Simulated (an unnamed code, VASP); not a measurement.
## One calculation of Na, two programs

The input INCAR:

```
ALGO = Normal
EDIFF = 1E-6
EDIFFG = -0.01
ENCUT = 600
GGA = RP
IBRION = 2
ISIF = 3
ISMEAR = -1
LASPH = T
LCHARG = F
LREAL = F
LWAVE = F
NELM = 80
NSW = 80
PREC = Accurate
SIGMA = 0.1
```

File KPOINTS:

```
k-points
0
Gamma
  10 10 5
```

File POSCAR:

```
Na
1.0
    3.7640418302      0.0000000000      0.0000000000
   -1.8820209151      3.2597558458      0.0000000000
    0.0000000000      0.0000000000      6.1466803087
Na
2
Direct
    0.3333333333      0.6666666667      0.2500000000
    0.6666666667      0.3333333333      0.7500000000
```

Input for the unnamed code:

```yaml
crystal:
  lattice:
    - [3.7640418302, 0.0, 0.0]
    - [-1.8820209151, 3.2597558458, 0.0]
    - [0.0, 0.0, 6.1466803087]
  atoms:
    - { symbol: Na, position: [0.3333333333, 0.6666666667, 0.25] }
    - { symbol: Na, position: [0.6666666667, 0.3333333333, 0.75] }
hamiltonian:
  xc: rpbe
  pseudopotentials:
    kind: paw
    paw:
      Na: "pseudopotentials/Na.paw"
basis:
  ecutwfc: 420
  fft_grid_basis: typed
kpoints:
  mp_grid: { grid: [10, 10, 5], shift: [0, 0, 0] }
magnetization:
  spin_polarized: false
scf:
  occupations: { method: fermi_dirac, width: 0.1 }
relax:
  max_steps: 60
  f_tol: 0.01
  cell: {}
output:
  write_density: true
  write_potential: true
  elf: true
  volumetric_format: npy
```

Alike in both runs: task relaxation of cell and atoms; functional RPBE; k mesh 10 × 10 × 5; occupations fermi-dirac, width 0.1 eV; no spin polarisation.

|  | VASP | unnamed code |
| --- | --- | --- |
| version | VASP 6.6.1 | unnamed code |
| potentials or method | VASP PAW PBE potentials, release 64 (Na_pv) | plane waves (420 eV) with PAW, scalar-relativistic |
| plane-wave cutoff (eV) | 600 | 420 |
| valence electrons in the cell | 14 | 18 |

VASP gave:

```
relaxed volume (Å³/atom)                                                      : 39.77
relaxed length of the cell vector where the two differ most in proportion (Å) : 6.257
```

Problem. What did the unnamed code give for the same quantities?

Solution. Relaxed volume (Å³/atom): 39.55; relaxed length of the cell vector where the two differ most in proportion (Å): 6.245.

VASP's potentials were made for PBE, not for RPBE. VASP's potentials hold 14 valence electrons a cell and the unnamed code's 18, so a difference there can come from the potentials and not from the codes.

Cost of the runs:

- unnamed code: 3.7 s of wall time on 2 threads of an Arm Neoverse V2.

Each run was timed once on a shared host, so it is rough. The unnamed code's time covers its whole relaxation, of 4 steps. The unnamed code was a development build.
